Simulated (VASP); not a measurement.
# Be3ZnSe4 (P-43m) in VASP: further runs, part 2 of 2

VASP 6.6.1. The steps go on from the part before.

### Step 4. Single point, PBE

This run uses another cell than the first one, of 19.18 Å³/atom.

File INCAR:

```
SYSTEM = Be3ZnSe4
PREC = Accurate
ENCUT = 600
EDIFF = 1E-6
ISMEAR = 0
SIGMA = 0.15
LREAL = .False.
LASPH = .True.
NELM = 120
ALGO = Normal
ISIF = 2
LWAVE = .False.
LCHARG = .False.
GGA = PE
NBANDS = 31
GGA_COMPAT = .False.
```

File KPOINTS:

```
regular mesh
0
Gamma
  2 2 2
  0 0 0
```

File POSCAR:

```
Be3ZnSe4
1.0
    5.3540627654      0.0000000000      0.0000000000
    0.0000000000      5.3540627654      0.0000000000
    0.0000000000      0.0000000000      5.3540627654
Be Zn Se
3 1 4
Direct
    0.0000000000      0.5000000000      0.0000000000
    0.5000000000      0.0000000000      0.0000000000
    0.0000000000      0.0000000000      0.5000000000
    0.0000000000      0.0000000000      0.0000000000
    0.2591035732      0.7408964268      0.7408964268
    0.2591035732      0.2591035732      0.2591035732
    0.7408964268      0.2591035732      0.7408964268
    0.7408964268      0.7408964268      0.2591035732
```

Potentials or basis: VASP PAW PBE potentials, release 64 (Be, Zn, Se).

Started as:

```bash
$ cat potpaw_PBE.64/Be/POTCAR potpaw_PBE.64/Zn/POTCAR potpaw_PBE.64/Se/POTCAR > POTCAR
$ mpirun -np 1 vasp_std > vasp.out
```

OUTCAR:

```text
SYSTEM = Be3ZnSe4
   PREC = Accurate
   ENCUT = 600
   EDIFF = 1E-6
   ISMEAR = 0
   LREAL = .False.
   LASPH = .True.
   NELM = 120
   ISIF = 2
   GGA = PE

 ion  position               nearest neighbor table
   1  0.000  0.500  0.000-   5 2.35   6 2.35   7 2.35   8 2.35   4 2.68   4 2.68
   2  0.500  0.000  0.000-   5 2.35   6 2.35   7 2.35   8 2.35   4 2.68   4 2.68
   3  0.000  0.000  0.500-   5 2.35   6 2.35   7 2.35   8 2.35   4 2.68   4 2.68
   4  0.000  0.000  0.000-   5 2.40   6 2.40   7 2.40   8 2.40   2 2.68   3 2.68   1 2.68   3 2.68
                             1 2.68   2 2.68
   5  0.259  0.741  0.741-   1 2.35   2 2.35   3 2.35   4 2.40
   6  0.259  0.259  0.259-   1 2.35   2 2.35   3 2.35   4 2.40
   7  0.741  0.259  0.741-   1 2.35   2 2.35   3 2.35   4 2.40
   8  0.741  0.741  0.259-   1 2.35   2 2.35   3 2.35   4 2.40

  LATTYP: Found a simple cubic cell.
 ALAT       =     5.3540627654

  Lattice vectors:

 A1 = (   5.3540627654,   0.0000000000,   0.0000000000)
 A2 = (   0.0000000000,   5.3540627654,   0.0000000000)
 A3 = (   0.0000000000,   0.0000000000,   5.3540627654)

Analysis of symmetry for initial positions (statically):
=====================================================================
 Subroutine PRICEL returns:
 Original cell was already a primitive cell.

 Routine SETGRP: Setting up the symmetry group for a
 simple cubic supercell.

 Subroutine GETGRP returns: Found 24 space group operations
 (whereof 24 operations were pure point group operations)
 out of a pool of 48 trial point group operations.

The static configuration has the point symmetry T_d .

Analysis of symmetry for dynamics (positions and initial velocities):
=====================================================================
 Subroutine PRICEL returns:
 Original cell was already a primitive cell.

 Routine SETGRP: Setting up the symmetry group for a
 simple cubic supercell.

 Subroutine GETGRP returns: Found 24 space group operations
 (whereof 24 operations were pure point group operations)
[... 119 lines left out ...]
   LHFCALC =     F    Hartree Fock is set to
   AEXX    =    0.0000 exact exchange contribution
   IVDW    =     0    specifies the selected vdW correction
   LEPSILON=     F    determine dielectric tensor
   LRPA    =     F    only Hartree local field effects (RPA)
 non-spin polarized calculation
 Gauss-broadening in eV      SIGMA  =   0.15
  energy-cutoff  :      600.00
  volume of cell :      153.48
 maximum number of plane-waves:      5137
 NGX is ok and might be reduce to    48

 number of electron      42.0000008 magnetization

 Free energy of the ion-electron system (eV)
  ---------------------------------------------------
  ext. energy  EPLUGINS =         0.00000000
  ---------------------------------------------------
  free energy    TOTEN  =       -30.83644504 eV

  energy without entropy =      -30.83644504  energy(sigma->0) =      -30.83644504

 E-fermi :   3.2871     XC(G=0):  -9.2407

 val. band max:        2.6146194454   @ k =   0.0000   0.0000   0.0000
 cond. band min:       5.2909119047   @ k =   0.0000   0.0000   0.0000
 fundamental gap:      2.6762924592
 Fermi energy:         3.2871183253

 k-point     1 :       0.0000    0.0000    0.0000
  band No.  band energies     occupation
      1     -10.9576      2.00000
      2      -9.4593      2.00000
      3      -9.4593      2.00000
      4      -9.4593      2.00000
      5      -4.3893      2.00000
      6      -4.3893      2.00000
[... 125 lines left out ...]
     30       8.1665      0.00000
     31       8.4163      0.00000

------------------------ aborting loop because EDIFF is reached ----------------------------------------

  FORCE on cell =-STRESS in cart. coord.  units (eV):
  Direction    XX          YY          ZZ          XY          YZ          ZX
  --------------------------------------------------------------------------------------
  -------------------------------------------------------------------------------------
  Total        0.1400355      0.1400355      0.1400355     -0.0000000     -0.0000000     -0.0000000
  in kB        1.4618350      1.4618350      1.4618350     -0.0000000     -0.0000000     -0.0000000
  external PRESSURE =       1.4618350 kB  Pullay stress =       0.0000000 kB

 VOLUME and BASIS-vectors are now :
 -----------------------------------------------------------------------------
  energy-cutoff  :      600.00
  volume of cell :      153.48
      direct lattice vectors                 reciprocal lattice vectors
     5.354062765  0.000000000  0.000000000     0.186774052  0.000000000  0.000000000
     0.000000000  5.354062765  0.000000000     0.000000000  0.186774052  0.000000000
     0.000000000  0.000000000  5.354062765     0.000000000  0.000000000  0.186774052

 POSITION                                       TOTAL-FORCE (eV/Angst)
 -----------------------------------------------------------------------------------
      0.00000      2.67703      0.00000         0.000000     -0.000000     -0.000000
      2.67703      0.00000      0.00000         0.000000     -0.000000     -0.000000
      0.00000      0.00000      2.67703         0.000000     -0.000000     -0.000000
      0.00000      0.00000      0.00000         0.000000     -0.000000     -0.000000
      1.38726      3.96681      3.96681         0.018409     -0.018409     -0.018409
      1.38726      1.38726      1.38726         0.018409      0.018409      0.018409
      3.96681      1.38726      3.96681        -0.018409      0.018409     -0.018409
      3.96681      3.96681      1.38726        -0.018409     -0.018409      0.018409
 -----------------------------------------------------------------------------------
    total drift:                                0.000000      0.000000     -0.000000

  FREE ENERGIE OF THE ION-ELECTRON SYSTEM (eV)
  ---------------------------------------------------
  free  energy   TOTEN  =       -30.8364450449 eV

  energy  without entropy=      -30.8364450448  energy(sigma->0) =      -30.83644504
```

OSZICAR:

```text
N       E                     dE             d eps       ncg     rms          rms(c)
DAV:   1     0.280907957502E+03    0.28091E+03   -0.19346E+04   248   0.142E+03
DAV:   2     0.589959528438E+01   -0.27501E+03   -0.25818E+03   255   0.297E+02
DAV:   3    -0.301732140814E+02   -0.36073E+02   -0.35438E+02   312   0.108E+02
DAV:   4    -0.314368081901E+02   -0.12636E+01   -0.12598E+01   306   0.198E+01
DAV:   5    -0.314511618740E+02   -0.14354E-01   -0.14349E-01   316   0.208E+00    0.915E+00
DAV:   6    -0.309059827496E+02    0.54518E+00   -0.13665E+00   307   0.328E+01    0.687E+00
DAV:   7    -0.308311411913E+02    0.74842E-01   -0.75251E-01   291   0.633E+00    0.231E+00
DAV:   8    -0.308340572140E+02   -0.29160E-02   -0.49724E-02   315   0.201E+00    0.500E-01
DAV:   9    -0.308361356215E+02   -0.20784E-02   -0.68356E-03   291   0.508E-01    0.134E-01
DAV:  10    -0.308363138424E+02   -0.17822E-03   -0.15608E-03   331   0.400E-01    0.463E-02
DAV:  11    -0.308364188361E+02   -0.10499E-03   -0.24934E-04   284   0.189E-01    0.306E-02
DAV:  12    -0.308364411360E+02   -0.22300E-04   -0.39865E-05   276   0.425E-02    0.136E-02
DAV:  13    -0.308364444881E+02   -0.33521E-05   -0.85317E-06   292   0.267E-02    0.322E-03
DAV:  14    -0.308364450449E+02   -0.55672E-06   -0.22952E-06   282   0.899E-03
   1 F= -.30836445E+02 E0= -.30836445E+02  d E =-.591748E-10
```

stdout:

```text
POSCAR found type information on POSCAR BeZnSe
 POSCAR found :  3 types and       8 ions
 scaLAPACK will be used
 LDA part: xc-table for (Slater+PW92), standard interpolation
 POSCAR, INCAR and KPOINTS ok, starting setup
 FFT: planning ... GRIDC
 FFT: planning ... GRID_SOFT
 FFT: planning ... GRID
 WAVECAR not read
 entering main loop
```

It took 50 s on 1 thread of Intel Xeon 8259CL, shared host; peak memory 0.32 GiB.

What came out:

```
Free energy            : -30.8364 eV
Pressure               : 0.1 GPa
Largest force          : 0.032 eV/Å
Band gap on the k mesh : 2.68 eV
```

Forces in eV/Å, atoms in the order of the input:
```
Be   0.000  0.000  0.000
Be   0.000  0.000  0.000
Be   0.000  0.000  0.000
Zn   0.000  0.000  0.000
Se   0.018 -0.018 -0.018
Se   0.018  0.018  0.018
Se  -0.018  0.018 -0.018
Se  -0.018 -0.018  0.018
```

Caveat: the k points lie up to 0.59 Å⁻¹ apart.

### Step 5. The runs side by side

```csv
cell,k mesh,gap on the mesh (eV),pressure (GPa),largest force (eV/Å)
"a = 5.331 Å, 8 atoms, atomic positions A",2 × 2 × 2,2.74,0.1,0.02
"a = 5.319 Å, 8 atoms, atomic positions B",3 × 3 × 3,2.74,0.3,-
"a = 5.354 Å, 8 atoms, atomic positions C",2 × 2 × 2,2.68,0.1,0.03
```

Alike in all rows: task single point; level PBE; potentials or basis VASP PAW PBE potentials, release 64 (Be, Zn, Se); no spin polarisation; cutoff (eV) 600; smearing gaussian 0.15 eV.

Caveats: some runs use coarse meshes; an odd mesh through Γ misses points on the zone boundary, where band edges can lie (at least some runs).

Absolute energies hang on the potentials; compare differences alone.
